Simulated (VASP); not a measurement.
# InGa3N4 (Pmmm) in VASP: a series of runs

InGa3N4 is run at these levels: PBE; tasks: single point.

Program: VASP 6.6.1. These are calculated values, not measurements. Logs are shortened: lines on timing, memory, paths and dates and some standing lists are left out, and cuts for length are marked.

### Step 1. The cell of the first run

The structure is orthorhombic, space group Pmmm (No. 47). Conventional cell: a = 3.090 Å, b = 4.421 Å, c = 6.221 Å, α = 90.00°, β = 90.00°, γ = 90.00°. Within 2.9 Å of In (site symmetry mmm) lie 6 N at 2.21 to 2.29 Å. Within 2.8 Å of Ga (site symmetry mmm) lie 6 N at 2.10 to 2.21 Å. Ga (site symmetry mm2) has 6 N at 2.15 to 2.24 Å within 2.8 Å. N (site symmetry mmm) has 6 Ga at 2.15 to 2.21 Å within 2.8 Å. N (site symmetry mm2) has 4 Ga at 2.10 to 2.21 Å and 2 In at 2.29 Å within 2.8 Å. N (site symmetry mmm) has 2 In at 2.21 Å and 4 Ga at 2.24 Å within 2.9 Å.

### Step 2. Single point, PBE

Input file INCAR:

```
PREC     = Accurate       # precision mode
ENCUT    = 520            # plane-wave cutoff, eV
EDIFF    = 1E-6           # SCF threshold, eV
ISMEAR   = 0              # smearing method
SIGMA    = 0.1            # smearing width, eV
LREAL    = False          # projectors in reciprocal space
LASPH    = True           # aspherical terms in the spheres
NELM     = 100            # most SCF steps
ALGO     = Normal         # electronic algorithm
ISIF     = 2              # what is computed and relaxed
LWAVE    = False          # write WAVECAR
LCHARG   = False          # write CHGCAR
GGA      = PE             # functional
NBANDS   = 46             # bands
```

Input file KPOINTS:

```
regular mesh
0
Gamma
  12 8 6
```

Input file POSCAR:

```
InGa3N4
1.0
    3.0904668582      0.0000000000      0.0000000000
    0.0000000000      4.4205814781      0.0000000000
    0.0000000000      0.0000000000      6.2210800542
In Ga N
1 3 4
Direct
    0.0000000000      0.5000000000      0.5000000000
    0.0000000000      0.5000000000      0.0000000000
    0.5000000000      0.0000000000      0.2399452620
    0.5000000000      0.0000000000      0.7600547380
    0.0000000000      0.0000000000      0.0000000000
    0.5000000000      0.5000000000      0.2289403098
    0.0000000000      0.0000000000      0.5000000000
    0.5000000000      0.5000000000      0.7710596902
```

Potentials or basis: VASP PAW PBE potentials, release 64 (In_d, Ga_d, N).

Run with:

```sh
$ cat potpaw_PBE.64/In_d/POTCAR potpaw_PBE.64/Ga_d/POTCAR potpaw_PBE.64/N/POTCAR > POTCAR
$ mpirun -np 1 vasp_std > vasp.out
```

OUTCAR:

```text
PREC = Accurate
   ENCUT = 520
   EDIFF = 1E-6
   ISMEAR = 0
   LREAL = False
   LASPH = True
   NELM = 100
   ISIF = 2
   GGA = PE

 ion  position               nearest neighbor table
   1  0.000  0.500  0.500-   7 2.21   7 2.21   8 2.29   6 2.29   6 2.29   8 2.29   2 3.11   2 3.11
                             4 3.14   3 3.14   3 3.14   4 3.14   4 3.14   3 3.14   3 3.14   4 3.14
   2  0.000  0.500  0.000-   6 2.10   8 2.10   6 2.10   8 2.10   5 2.21   5 2.21   1 3.11   1 3.11

   3  0.500  0.000  0.240-   5 2.15   5 2.15   6 2.21   6 2.21   7 2.24   7 2.24   1 3.14   1 3.14
                             1 3.14   1 3.14
   4  0.500  0.000  0.760-   5 2.15   5 2.15   8 2.21   8 2.21   7 2.24   7 2.24   1 3.14   1 3.14
                             1 3.14   1 3.14
   5  0.000  0.000  0.000-   3 2.15   4 2.15   3 2.15   4 2.15   2 2.21   2 2.21
   6  0.500  0.500  0.229-   2 2.10   2 2.10   3 2.21   3 2.21   1 2.29   1 2.29
   7  0.000  0.000  0.500-   1 2.21   1 2.21   4 2.24   3 2.24   3 2.24   4 2.24
   8  0.500  0.500  0.771-   2 2.10   2 2.10   4 2.21   4 2.21   1 2.29   1 2.29

  LATTYP: Found a simple orthorhombic cell.
 ALAT       =     3.0904668582
 B/A-ratio  =     1.4303927791
 C/A-ratio  =     2.0129903797

  Lattice vectors:

 A1 = (   3.0904668582,   0.0000000000,   0.0000000000)
 A2 = (   0.0000000000,   4.4205814781,   0.0000000000)
 A3 = (   0.0000000000,   0.0000000000,   6.2210800542)

Analysis of symmetry for initial positions (statically):
=====================================================================
 Subroutine PRICEL returns:
 Original cell was already a primitive cell.

 Routine SETGRP: Setting up the symmetry group for a
 simple orthorhombic supercell.

 Subroutine GETGRP returns: Found  8 space group operations
 (whereof  8 operations were pure point group operations)
 out of a pool of  8 trial point group operations.

The static configuration has the point symmetry D_2h.

Analysis of symmetry for dynamics (positions and initial velocities):
=====================================================================
 Subroutine PRICEL returns:
 Original cell was already a primitive cell.

 Routine SETGRP: Setting up the symmetry group for a
 simple orthorhombic supercell.

 Subroutine GETGRP returns: Found  8 space group operations
 (whereof  8 operations were pure point group operations)
 out of a pool of  8 trial point group operations.

The dynamic configuration has the point symmetry D_2h.

 Subroutine INISYM returns: Found  8 space group operations
 (whereof  8 operations are pure point group operations),
 and found     1 'primitive' translations

----------------------------------------------------------------------------------------

                                     Primitive cell

  volume of cell :      84.9903

  direct lattice vectors                    reciprocal lattice vectors
     3.090466858  0.000000000  0.000000000     0.323575707  0.000000000  0.000000000
     0.000000000  4.420581478  0.000000000     0.000000000  0.226214584  0.000000000
     0.000000000  0.000000000  6.221080054     0.000000000  0.000000000  0.160743792

  length of vectors
     3.090466858  4.420581478  6.221080054     0.323575707  0.226214584  0.160743792

  position of ions in fractional coordinates (direct lattice)
     0.000000000  0.500000000  0.500000000
     0.000000000  0.500000000  0.000000000
     0.500000000  0.000000000  0.239945262
     0.500000000  0.000000000  0.760054738
     0.000000000  0.000000000  0.000000000
     0.500000000  0.500000000  0.228940310
     0.000000000  0.000000000  0.500000000
     0.500000000  0.500000000  0.771059690

  ion indices of the primitive-cell ions
   primitive index   ion index
                 1           1
                 2           2
                 3           3
                 4           4
                 5           5
                 6           6
                 7           7
                 8           8

----------------------------------------------------------------------------------------

 KPOINTS: regular mesh

Automatic generation of k-mesh.
 Grid dimensions read from file:
 generate k-points for:   12    8    6

 Generating k-lattice:

  Cartesian coordinates                     Fractional coordinates (reciprocal lattice)
     0.026964642  0.000000000  0.000000000     0.083333333  0.000000000  0.000000000
     0.000000000  0.028276823  0.000000000     0.000000000  0.125000000  0.000000000
     0.000000000  0.000000000  0.026790632     0.000000000  0.000000000  0.166666667

  Length of vectors
     0.026964642  0.028276823  0.026790632

  Shift w.r.t. Gamma in fractional coordinates (k-lattice)
     0.000000000  0.000000000  0.000000000

 Subroutine IBZKPT returns following result:
 ===========================================

 Found    140 irreducible k-points:

 Following reciprocal coordinates:
            Coordinates               Weight
  0.000000  0.000000  0.000000      1.000000
  0.083333  0.000000  0.000000      2.000000
  0.166667  0.000000  0.000000      2.000000
  0.250000  0.000000  0.000000      2.000000
  0.333333  0.000000  0.000000      2.000000
  0.416667  0.000000  0.000000      2.000000
[... 16 lines left out ...]
  0.083333  0.375000  0.000000      4.000000
  0.166667  0.375000  0.000000      4.000000
 [... further k-points ...]
   k-points           NKPTS =    140   k-points in BZ     NKDIM =    140   number of bands    NBANDS=     46
   number of dos      NEDOS =    301   number of ions     NIONS =      8
   total plane-waves  NPLWV =  41472
   dimension x,y,z NGX =    24 NGY =   36 NGZ =   48
   dimension x,y,z NGXF=    48 NGYF=   72 NGZF=   96
   ions per type =               1   3   4
   NGX,Y,Z   is equivalent  to a cutoff of  12.91, 13.54, 12.83 a.u.
   NGXF,Y,Z  is equivalent  to a cutoff of  25.82, 27.08, 25.65 a.u.
 SYSTEM =  unknown system
   PREC   = accura    normal or accurate (medium, high low for compatibility)
   ISTART =      0    job   : 0-new  1-cont  2-samecut
   ICHARG =      2    charge: 1-file 2-atom 10-const
   ISPIN  =      1    spin polarized calculation?
   LNONCOLLINEAR =      F non collinear calculations
   LSORBIT =      F    spin-orbit coupling
   LASPH  =      T    aspherical Exc in radial PAW
   ENCUT  =  520.0 eV  38.22 Ry    6.18 a.u.   5.75  8.22 11.57*2*pi/ulx,y,z
   NELM   =    100;   NELMIN=  2; NELMDL= -5     # of ELM steps
   EDIFF  = 0.1E-05   stopping-criterion for ELM
   LREAL  =      F    real-space projection
   EDIFFG = 0.1E-04   stopping-criterion for IOM
   NSW    =      0    number of steps for IOM
   IBRION =     -1    ionic relax: 0-MD 1-quasi-New 2-CG
   NFREE  =      0    steps in history (QN), initial steepest desc. (CG)
   ISIF   =      2    stress and relaxation
   ISYM   =      2    0-nonsym 1-usesym 2-fastsym
   POTIM  = 0.5000    time-step for ionic-motion
   TEBEG  =    0.0;   TEEND  =   0.0 temperature during run
   PSTRESS=    0.0 pullay stress
   NELECT =      72.0000    total number of electrons
   NUPDOWN=      -1.0000    fix difference up-down
   EMIN   =  10.00;   EMAX   =-10.00  energy-range for DOS
   EFERMI =   0.00;   METHOD = LEGACY
   ISMEAR =     0;   SIGMA  =   0.10  broadening in eV -4-tet -1-fermi 0-gaus
   EFERMI_NEDOS =   21; number of points for ismear=-14 and -15
   IALGO  =     38    algorithm
   IMIX   =      4    mixing-type and parameters
     AMIX     =   0.40;   BMIX     =  1.00
     AMIX_MAG =   1.60;   BMIX_MAG =  1.00
  volume/ion in A,a.u.               =      10.62        71.69
  Fermi-wavevector in a.u.,A,eV,Ry     =   1.549040  2.927261 32.647509  2.399524
  Thomas-Fermi vector in A             =   2.653904
   LORBIT       =      0    0 simple, 1 ext, 2 COOP (PROOUT), +10 PAW based schemes
   GGA     = PE    functional components
   LHFCALC =     F    Hartree Fock is set to
   AEXX    =    0.0000 exact exchange contribution
   IVDW    =     0    specifies the selected vdW correction
   LEPSILON=     F    determine dielectric tensor
   LRPA    =     F    only Hartree local field effects (RPA)
 non-spin polarized calculation
 Gauss-broadening in eV      SIGMA  =   0.10
  energy-cutoff  :      520.00
  volume of cell :       84.99
 maximum number of plane-waves:      2316
 NGX is ok and might be reduce to    24
   NGX = 11   NGY = 17   NGZ = 23

 number of electron      71.9999983 magnetization

 Free energy of the ion-electron system (eV)
  ---------------------------------------------------
  ext. energy  EPLUGINS =         0.00000000
  ---------------------------------------------------
  free energy    TOTEN  =       -43.42987738 eV

  energy without entropy =      -43.42831818  energy(sigma->0) =      -43.42909778

 E-fermi :   8.0340     XC(G=0): -12.5763

 val. band max:        8.0256030418   @ k =   0.5000   0.0000   0.1667
 cond. band min:       8.1412631341   @ k =   0.4167   0.0000   0.0000
 fundamental gap:      0.1156600924
 Fermi energy:         8.0340149019

 k-point     1 :       0.0000    0.0000    0.0000
  band No.  band energies     occupation
      1      -8.5870      2.00000
      2      -7.7589      2.00000
      3      -6.9848      2.00000
      4      -6.9719      2.00000
      5      -6.4156      2.00000
      6      -6.3743      2.00000
[... 38 lines left out ...]
     45      16.9618      0.00000
     46      17.1755      0.00000

 k-point     2 :       0.0833    0.0000    0.0000
  band No.  band energies     occupation
      1      -8.5055      2.00000
      2      -7.7247      2.00000
      3      -7.0662      2.00000
      4      -7.0472      2.00000
      5      -6.4079      2.00000
      6      -6.3421      2.00000
[... 38 lines left out ...]
     45      16.9117      0.00000
     46      17.6306      0.00000

 k-point     3 :       0.1667    0.0000    0.0000
  band No.  band energies     occupation
      1      -8.2680      2.00000
      2      -7.6336      2.00000
      3      -7.2254      2.00000
      4      -7.2134      2.00000
      5      -6.3863      2.00000
      6      -6.3495      2.00000
[... 1018 lines left out ...]
     45      16.6965      0.00000
     46      16.9432      0.00000

 k-point    24 :       0.1667    0.3750    0.0000
  band No.  band energies     occupation
      1      -7.6343      2.00000
      2      -7.3779      2.00000
      3      -6.8919      2.00000
      4      -6.8544      2.00000
      5      -6.3780      2.00000
      6      -6.3758      2.00000
[... 38 lines left out ...]
     45      17.0582      0.00000
     46      17.4067      0.00000

 [... further k-points ...]

------------------------ aborting loop because EDIFF is reached ----------------------------------------

  FORCE on cell =-STRESS in cart. coord.  units (eV):
  Direction    XX          YY          ZZ          XY          YZ          ZX
  --------------------------------------------------------------------------------------
  -------------------------------------------------------------------------------------
  Total        0.2564849      0.2720201      0.2511377      0.0000000      0.0000000      0.0000000
  in kB        4.8350743      5.1279326      4.7342725      0.0000000      0.0000000      0.0000000
  external PRESSURE =       4.8990931 kB  Pullay stress =       0.0000000 kB

 VOLUME and BASIS-vectors are now :
 -----------------------------------------------------------------------------
  energy-cutoff  :      520.00
  volume of cell :       84.99
      direct lattice vectors                 reciprocal lattice vectors
     3.090466858  0.000000000  0.000000000     0.323575707  0.000000000  0.000000000
     0.000000000  4.420581478  0.000000000     0.000000000  0.226214584  0.000000000
     0.000000000  0.000000000  6.221080054     0.000000000  0.000000000  0.160743792

 POSITION                                       TOTAL-FORCE (eV/Angst)
 -----------------------------------------------------------------------------------
      0.00000      2.21029      3.11054         0.000000      0.000000      0.000000
      0.00000      2.21029      0.00000         0.000000      0.000000      0.000000
      1.54523      0.00000      1.49272         0.000000      0.000000      0.002486
      1.54523      0.00000      4.72836         0.000000      0.000000     -0.002486
      0.00000      0.00000      0.00000         0.000000      0.000000      0.000000
      1.54523      2.21029      1.42426         0.000000      0.000000      0.017739
      0.00000      0.00000      3.11054         0.000000      0.000000      0.000000
      1.54523      2.21029      4.79682         0.000000     -0.000000     -0.017739
 -----------------------------------------------------------------------------------
    total drift:                                0.000000      0.000000      0.000000

  FREE ENERGIE OF THE ION-ELECTRON SYSTEM (eV)
  ---------------------------------------------------
  free  energy   TOTEN  =       -43.4298773830 eV

  energy  without entropy=      -43.4283181813  energy(sigma->0) =      -43.42909778
```

Wall time 8.3 min (1 thread of Intel Xeon Platinum 8488C (Sapphire Rapids), shared host); peak memory 0.52 GiB.

Results:

```yaml
Free_energy: -43.4299 eV
Pressure: 0.5 GPa
Largest_force: 0.018 eV/Å
Band_gap_on_the_k_mesh: zero (band 36 reaches 8.02 eV, above the bottom of band 37 at 7.95 eV)
```

Forces in eV/Å, atoms in the order of the input:
```
In   0.000  0.000  0.000
Ga   0.000  0.000  0.000
Ga   0.000  0.000  0.002
Ga   0.000  0.000 -0.002
N    0.000  0.000  0.000
N    0.000  0.000  0.018
N    0.000  0.000  0.000
N    0.000  0.000 -0.018
```

Caveat: spin-orbit coupling is left out, which moves the levels of the heavy elements.

### Step 3. Single point, PBE

This run uses another cell than the first one, of 15.29 Å³/atom, 1.439 times its volume.

Input file INCAR:

```
SYSTEM = InGa3N4
PREC = Accurate
ENCUT = 520
EDIFF = 1E-6
ISMEAR = 0
SIGMA = 0.1
LREAL = .FALSE.
LASPH = .TRUE.
NELM = 100
ALGO = Normal
ISIF = 2
LWAVE = .FALSE.
LCHARG = .FALSE.
GGA = PE
NBANDS = 46
```

Input file KPOINTS:

```
Automatic mesh
0
G
  6 4 4
  0 0 0
```

Input file POSCAR:

```
InGa3N4
1.0
    3.5098474000      0.0000000000      0.0000000000
    0.0000000000      4.9636737900      0.0000000000
    0.0000000000      0.0000000000      7.0196948000
In Ga N
1 3 4
Direct
    0.0000000000      0.5000000000      0.5000000000
    0.0000000000      0.5000000000      0.0000000000
    0.5000000000      0.0000000000      0.2500000000
    0.5000000000      0.0000000000      0.7500000000
    0.0000000000      0.0000000000      0.0000000000
    0.5000000000      0.5000000000      0.2500000000
    0.0000000000      0.0000000000      0.5000000000
    0.5000000000      0.5000000000      0.7500000000
```

Potentials or basis: VASP PAW PBE potentials, release 64 (In_d, Ga_d, N).

Run with:

```sh
$ cat potpaw_PBE.64/In_d/POTCAR potpaw_PBE.64/Ga_d/POTCAR potpaw_PBE.64/N/POTCAR > POTCAR
$ mpirun -np 1 vasp_std > vasp.out
```

Wall time 3.8 min (1 thread of Intel Xeon Platinum 8488C (Sapphire Rapids), shared host); peak memory 0.34 GiB.

It converged, with:

```
Free energy            : -38.7316 eV
Pressure               : -27.1 GPa
Largest force          : 0.450 eV/Å
Band gap on the k mesh : zero (band 36 reaches 3.91 eV, above the bottom of band 37 at 3.40 eV)
```

Forces in eV/Å, atoms in the order of the input:
```
In   0.000  0.000  0.000
Ga   0.000  0.000  0.000
Ga   0.000  0.000 -0.179
Ga   0.000  0.000  0.179
N    0.000  0.000  0.000
N    0.000  0.000 -0.450
N    0.000  0.000  0.000
N    0.000  0.000  0.450
```

Stress tensor (GPa, compression positive):
```
-26.98   0.00   0.00
  0.00 -27.13   0.00
  0.00   0.00 -27.07
```

Levels at points of the mesh, in eV from the Fermi level:
```csv
k point,band 33,band 34,band 35,band 36,band 37,band 38,band 39,band 40
"(0.00, 0.00, 0.00)",-1.17,-0.27,-0.25,-0.25,-0.20,-0.13,3.21,3.91
"(0.50, 0.00, 0.00)",-1.69,-1.69,-1.66,-0.95,-0.21,-0.13,3.20,3.97
"(0.00, 0.50, 0.00)",-0.14,-0.11,-0.05,-0.01,1.65,2.06,2.97,3.03
"(0.50, 0.50, 0.00)",-0.14,-0.11,-0.05,-0.01,2.14,2.58,2.97,3.02
"(0.00, 0.00, 0.50)",-0.77,-0.69,-0.10,0.03,0.97,1.20,1.57,1.99
"(0.50, 0.00, 0.50)",-1.84,-1.82,-1.70,-1.57,1.01,1.04,1.09,2.17
"(0.00, 0.50, 0.50)",-0.58,-0.55,-0.51,-0.50,2.50,2.56,2.63,3.22
"(0.50, 0.50, 0.50)",-1.01,-0.99,-0.96,-0.76,2.67,2.71,2.77,3.96
```

Caveat: spin-orbit coupling is left out, which moves the levels of the heavy elements.
